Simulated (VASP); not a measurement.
Wanted: the native input for a VASP 6.6.1 run.

```
Task                               : single point
Functional                         : HF
Potentials or basis                : VASP PAW PBE potentials, release 64 (Pt_sv_GW)
Cutoff                             : 430 eV
k mesh                             : 6 × 6 × 6
Occupations                        : fermi-dirac, width 0.05 eV
Spin                               : no spin polarisation
Dipole correction                  : no
Grid for exact exchange (PRECFOCK) : Normal
Further INCAR settings             : ALGO = Normal; EDIFF = 1e-06; NBANDS = 15
Share of exact exchange            : 1
```

The system is Pt.

```
Pt
1.0
    -1.58217    1.58498    1.58466
     1.60292   -1.57978    1.60020
     1.56748    1.56509   -1.57945
Pt
1
Direct
  0.00000 0.00000 0.00000
```

One way to write it, as run:

POSCAR

```
Pt
1.0
   -1.5821724000      1.5849819900      1.5846552900
    1.6029151900     -1.5797795700      1.6001956600
    1.5674823500      1.5650895200     -1.5794528700
Pt
1
Direct
    0.0000000000      0.0000000000      0.0000000000
```

INCAR.step1

```
PREC     = Accurate       # precision mode
ENCUT    = 430            # plane-wave cutoff, eV
EDIFF    = 1E-5           # SCF threshold, eV
ISMEAR   = -1             # smearing method
SIGMA    = 0.05           # smearing width, eV
LREAL    = False          # projectors in reciprocal space
LASPH    = True           # aspherical terms in the spheres
NELM     = 120            # most SCF steps
ALGO     = Normal         # electronic algorithm
ISIF     = 2              # what is computed and relaxed
LWAVE    = True           # write WAVECAR
NBANDS   = 15             # bands
GGA      = PE             # functional
GGA_COMPAT= False
```

INCAR.step2

```
PREC     = Accurate       # precision mode
ENCUT    = 430            # plane-wave cutoff, eV
EDIFF    = 1E-6           # SCF threshold, eV
ISMEAR   = -1             # smearing method
SIGMA    = 0.05           # smearing width, eV
LREAL    = False          # projectors in reciprocal space
LASPH    = True           # aspherical terms in the spheres
NELM     = 120            # most SCF steps
ALGO     = Normal         # electronic algorithm
ISIF     = 2              # what is computed and relaxed
LWAVE    = False          # write WAVECAR
LCHARG   = True           # write CHGCAR
GGA      = PE             # functional
LHFCALC  = True           # exact exchange
AEXX     = 1.0            # exact-exchange fraction
ALDAC    = 0.0          
AGGAC    = 0.0          
PRECFOCK = Normal       
LELF     = True           # ELF
LVHAR    = True         
NBANDS   = 15             # bands
ISTART   = 1            
GGA_COMPAT= False
```

KPOINTS

```
Automatic mesh
0
Gamma
  6 6 6
```

Potentials or basis: VASP PAW PBE potentials, release 64 (Pt_sv_GW).

Command:

```console
$ cat potpaw_PBE.64/Pt_sv_GW/POTCAR > POTCAR
$ cp INCAR.step1 INCAR
$ mpirun -np 1 vasp_std > vasp.out
$ cp INCAR.step2 INCAR
$ mpirun -np 1 vasp_std > vasp.out
```

Results of the run:

```
Pressure               : -0.8 GPa
Band gap on the k mesh : zero (bands 9 and 10 overlap by 8.42 eV)
```

Caveat: the k points lie up to 0.47 Å⁻¹ apart, too coarse for converged energies and pressures of a metal; the PAW data sets were made with another functional, which shifts forces and pressure a little; spin-orbit coupling is left out, which moves the levels of the heavy elements.

Wall time 73 min on 1 thread of Intel(R) Xeon(R) Platinum 8488C (Sapphire Rapids), on a shared host, peak memory 0.16 GiB.
